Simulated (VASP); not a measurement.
The system is Te.

```
Te
1.0
     0.00000    2.94289    2.94289
     2.94289    0.00000    2.94289
     2.94289    2.94289    0.00000
Te
2
Direct
  0.87500 0.87500 0.87500
  0.12500 0.12500 0.12500
```

This isn't the form of Te at room conditions, which is trigonal, of chains.

Base run:

```yaml
Program: VASP 6.6.1
Functional: PBEsol
Potentials_or_basis: VASP PAW PBE potentials, release 64 (Te)
Cutoff: 520 eV
k_mesh: 10 × 10 × 10
Occupations: fermi-dirac, width 0.1 eV
Spin: no spin polarisation
```

Its results: band gap on the k mesh zero (bands 6 and 7 overlap by 2.94 eV); pressure 53.5 GPa.

The run is repeated on the same cell with these changes: further incar settings from ALGO = Normal; EDIFF = 1e-07; NBANDS = 13 to ALGO = Normal; EDIFF = 1e-06; NBANDS = 13; dispersion from none to D4. What comes out?

Band gap on the k mesh zero (bands 6 and 7 overlap by 2.94 eV); pressure 51.5 GPa.

Caveats: the cell stands under pressure; the PAW data sets were made with another functional, which shifts forces and pressure a little; spin-orbit coupling is left out, which moves the levels of the heavy elements.

Wall times with 2 atoms in the input: PBEsol+D4 single point, 16 s; PBEsol single point, 17 s. They ran on one MPI rank of Intel Xeon Platinum 8488C (Sapphire Rapids). Launch command: `mpirun -np 1 vasp_std > vasp.out`. This isn't a like-for-like benchmark. The hosts were shared with other jobs.
